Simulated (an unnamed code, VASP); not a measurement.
# One calculation of Si8N, two programs

Contents of INCAR:

```
PREC = Accurate
ENCUT = 600
EDIFF = 1E-6
ISMEAR = 0
SIGMA = 0.1
LREAL = F
LASPH = T
NELM = 100
ALGO = Normal
ISIF = 3
LWAVE = F
LCHARG = F
GGA = PE
IBRION = 2
NSW = 100
EDIFFG = -0.01
```

The input KPOINTS:

```
regular mesh
0
Gamma
  6 6 12
```

Contents of POSCAR:

```
Si8N
1.0
    6.4187944545      0.0000000000      0.0000000000
    0.0000000000      6.4187944545      0.0000000000
    0.0000000000      0.0000000000      3.3599279634
Si N
8 1
Direct
    0.2026970976      0.5000000000      0.5000000000
    0.7973029024      0.5000000000      0.5000000000
    0.5000000000      0.2026970976      0.5000000000
    0.5000000000      0.7973029024      0.5000000000
    0.7261198312      0.0000000000      0.0000000000
    0.2738801688      0.0000000000      0.0000000000
    0.0000000000      0.7261198312      0.0000000000
    0.0000000000      0.2738801688      0.0000000000
    0.5000000000      0.5000000000      0.5000000000
```

Input for the unnamed code:

```yaml
crystal:
  lattice:
    - [6.4187944545, 0.0, 0.0]
    - [0.0, 6.4187944545, 0.0]
    - [0.0, 0.0, 3.3599279634]
  atoms:
    - { symbol: Si, position: [0.2026970976, 0.5, 0.5] }
    - { symbol: Si, position: [0.7973029024, 0.5, 0.5] }
    - { symbol: Si, position: [0.5, 0.2026970976, 0.5] }
    - { symbol: Si, position: [0.5, 0.7973029024, 0.5] }
    - { symbol: Si, position: [0.7261198312, 0.0, 0.0] }
    - { symbol: Si, position: [0.2738801688, 0.0, 0.0] }
    - { symbol: Si, position: [0.0, 0.7261198312, 0.0] }
    - { symbol: Si, position: [0.0, 0.2738801688, 0.0] }
    - { symbol: "N", position: [0.5, 0.5, 0.5] }
basis:
  ecutwfc: 420
kpoints:
  mp_grid: { grid: [6, 6, 12] }
hamiltonian:
  xc: pbe
scf:
  occupations: { method: gaussian, width: 0.1 }
output:
  forces: true
  stress: true
  eigenvalues: true
relax:
  adjacent_minimum: "off"
  f_tol: 0.01
  max_steps: 80
  cell: { stress_tol: 0.05 }
```

Alike in both runs: task relaxation of cell and atoms; functional PBE; k mesh 6 × 6 × 12; occupations gaussian, width 0.1 eV; no spin polarisation.

|  | VASP | unnamed code |
| --- | --- | --- |
| version | VASP 6.6.1 | unnamed code |
| potentials or method | VASP PAW PBE potentials, release 64 (Si, N) | scalar-relativistic, plane waves, PAW |
| plane-wave cutoff (eV) | 600 | 420 |
| valence electrons in the cell | 37 | 37 |

The unnamed code gave:

| Property | Result |
| --- | --- |
| gap on the k mesh at the Fermi level, each at its own relaxed structure (eV) | none |
| relaxed volume (Å³/atom) | 15.29 |
| relaxed length of the cell vector where the two differ most in proportion (Å) | 3.321 |

Which values does VASP return?

gap on the k mesh at the Fermi level, each at its own relaxed structure (eV): none; relaxed volume (Å³/atom): 15.27; relaxed length of the cell vector where the two differ most in proportion (Å): 3.319.

A gap of «none» marks a metal or a gap that the smearing closes.

How long it took:

- unnamed code: 126 s of wall time on 1 thread of an Arm Neoverse V1, started by `dft run input.yaml --threads 1 --pin off --max-ram 2560MiB --backend cpu --events-out ev --progress --plain --runs-dir out`.

Each run was timed once on a host shared with other jobs, which can slow it. The unnamed code's time covers its whole relaxation, of 6 steps. The unnamed code was a development build. These times show the scale of the cost.
